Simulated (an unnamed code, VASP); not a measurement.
## CuI in VASP and in the unnamed code

```
CELL_PARAMETERS angstrom
0.00000 2.79469 2.79469
2.79469 0.00000 2.79469
2.79469 2.79469 0.00000
ATOMIC_POSITIONS crystal
Cu 0.00000 0.00000 0.00000
I 0.50000 0.50000 0.50000
```

Alike in both runs: functional PBEsol; k mesh 13 × 13 × 13; occupations fermi-dirac, width 0.05 eV; no spin polarisation.

The unnamed code relaxed the structure, and its values are those at the end. VASP's run is a single point on that final structure, the one shown.

|  | VASP | unnamed code |
| --- | --- | --- |
| version | VASP 6.6.1 | unnamed code |
| potentials or method | VASP PAW PBE potentials, release 64 (Cu, I) | PAW with the unnamed code's default frozen-core files, scalar-relativistic |
| plane-wave cutoff (eV) | 520 | 420 |
| valence electrons in the cell | 18 | 36 |

```tsv
	VASP	unnamed code	unnamed code less VASP
pressure (GPa)	0.4	0.0	-0.42
```

VASP's potentials were made for PBE, not for PBEsol. The functional is the same, so the differences come from potentials, cutoffs and numerics. VASP's potentials hold 18 valence electrons a cell and the unnamed code's 36, so a difference there can come from the potentials and not from the codes.

Neither program's run includes spin-orbit coupling.

Cost of the runs:

- unnamed code: 32 s of wall time on 1 thread of an Arm Neoverse V1, started by `dft run input.yaml --threads 1 --pin off --max-ram 2048MiB --backend cpu --events-out ev --progress --plain --runs-dir out`.

Each time is that of a single run on a shared host, so it is rough. The unnamed code's time covers its whole relaxation, of 7 steps. The unnamed code was a development build. These times show the scale of the cost.
